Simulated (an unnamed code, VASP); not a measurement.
## Two plane-wave programs on FeBiO3

```
Fe Bi O
1.0
     2.81887    1.62748    4.70960
    -2.81887    1.62748    4.70960
     0.00000   -3.25495    4.70960
Fe Bi O
2 2 6
Direct
  0.22214 0.22214 0.22214
  0.72214 0.72214 0.72214
  0.00176 0.00176 0.00176
  0.50176 0.50176 0.50176
  0.38996 0.53456 0.93568
  0.93568 0.38996 0.53456
  0.53456 0.93568 0.38996
  0.43568 0.03456 0.88996
  0.03456 0.88996 0.43568
  0.88996 0.43568 0.03456
```

Alike in both runs: functional PBE; k mesh 4 × 4 × 4; occupations gaussian, width 0.05 eV; collinear spin; Hubbard terms Fe d U = 4.0 eV.

The unnamed code relaxed the structure, and its values are those at the end. VASP's run is a single point on that final structure, the one shown.

|  | VASP | unnamed code |
| --- | --- | --- |
| version | VASP 6.6.1 | unnamed code |
| potentials or method | VASP PAW PBE potentials, release 64 (Fe, Bi_d, O), cutoff 600 eV | scalar-relativistic, plane waves, PAW |
| valence electrons in the cell | 82 | 98 |

|  | VASP | unnamed code | unnamed code less VASP |
| --- | --- | --- | --- |
| gap on the k mesh at the Fermi level (eV) | 2.22 | 2.24 | +0.017 |
| least direct gap on the mesh (eV) | 2.24 | 2.29 | +0.046 |
| pressure (GPa) | -1.5 | 0.0 | +1.51 |
| rms of the force components (eV/Å) | 0.048 | 0.000 | -0.0478 |
| net moment per atom (μB) | 0.00 | 0.00 | 0.000 |
| size of the moment on the site where the two differ most (μB) | 4.16 | 3.82 | -0.343 |

Site moments also hang on the region over which each program counts them. The programs project onto different local orbitals, so the same U acts differently, and such runs can settle in different states. VASP's potentials hold 82 valence electrons a cell and the unnamed code's 98, so a difference there can come from the potentials and not from the codes.

Spin-orbit coupling is off throughout.

Time and hardware:

|  | unnamed code | VASP |
| --- | --- | --- |
| wall time | 9.4 s | not given |
| run on | 8 threads | 1 core |
| processor | Arm Neoverse V1 | Intel Xeon 6975P-C |
| launch command | `dft run input.yaml --threads 8 --pin off --max-ram 22528MiB --backend cpu --events-out ev --progress --plain --runs-dir out` | `mpirun -np 1 vasp_std > vasp.out` |

Each run was timed once on a host shared with other jobs, which can slow it. The unnamed code's time covers its whole relaxation, of 3 steps. The unnamed code was a development build.
